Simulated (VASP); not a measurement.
Write the native input for VASP 6.6.1 that does the following.

```
Task                   : relaxation of cell and atoms
Functional             : PBE
Potentials or basis    : VASP PAW PBE potentials, release 64 (Lu, Al, N)
Cutoff                 : 600 eV
k mesh                 : 4 × 4 × 2
Occupations            : gaussian, width 0.15 eV
Spin                   : no spin polarisation
Dipole correction      : no
Further INCAR settings : ALGO = Normal; EDIFF = 1e-07; IBRION = 2; EDIFFG = -0.08; NSW = 36; ISIF = 3
```

The structure of Lu3AlN4 lies in POSCAR:

```
Lu3AlN4
1.0
    3.3237630000      0.0000000000      0.0000000000
    0.0000000000      3.3237630000      0.0000000000
    0.0000000000      0.0000000000      9.3331867300
Lu Al N
3 1 4
Direct
    0.5000000000      0.5000000000      0.7475339800
    0.0000000000      0.0000000000      0.5000000000
    0.5000000000      0.5000000000      0.2524660200
    0.0000000000      0.0000000000      0.0000000000
    0.0000000000      0.0000000000      0.2516997800
    0.5000000000      0.5000000000      0.0000000000
    0.0000000000      0.0000000000      0.7483002200
    0.5000000000      0.5000000000      0.5000000000
```

The cell was generated, and may not be a known phase.

One way to write it, as run:

INCAR

```
ALGO = Normal ; EDIFF = 1E-7
EDIFFG = -0.08 ; ENCUT = 600
GGA = PE ; GGA_COMPAT = False
IBRION = 2 ; ISIF = 3
ISMEAR = 0 ; LASPH = True
LCHARG = False ; LREAL = False
LWAVE = False ; NELM = 120
NELMIN = 4 ; NSW = 36
PREC = Accurate ; SIGMA = 0.15
```

KPOINTS

```
k-points
0
Gamma
  4 4 2
```

Potentials or basis: VASP PAW PBE potentials, release 64 (Lu, Al, N).

Launch:

```console
$ cat potpaw_PBE.64/Lu/POTCAR potpaw_PBE.64/Al/POTCAR potpaw_PBE.64/N/POTCAR > POTCAR
$ mpirun -np 1 vasp_std > vasp.out
```

It gave:

- Relaxed volume: 12.59 Å³/atom
- Relaxed cell: a = 3.317 Å, b = 3.317 Å, c = 9.154 Å, α = 90.00°, β = 90.00°, γ = 90.00°
- Space group after relaxing (to 0.1 Å): P4/mmm (No. 123)
- Energy gained by relaxing: 53.8 meV/atom
- Ionic steps: 8
- Pressure after relaxing: 0.5 GPa
- Largest force after relaxing: 0.011 eV/Å
- Band gap on the k mesh: 0.07 eV

Caveat: the k points lie up to 0.47 Å⁻¹ apart in the final cell; semilocal functionals underestimate gaps, and a narrow one can read as zero; spin-orbit coupling is left out, which moves the levels of the heavy elements.

Wall time 18 min on 1 thread of Oxide Virtual Turin-like Processor, on a shared host, peak memory 0.25 GiB.
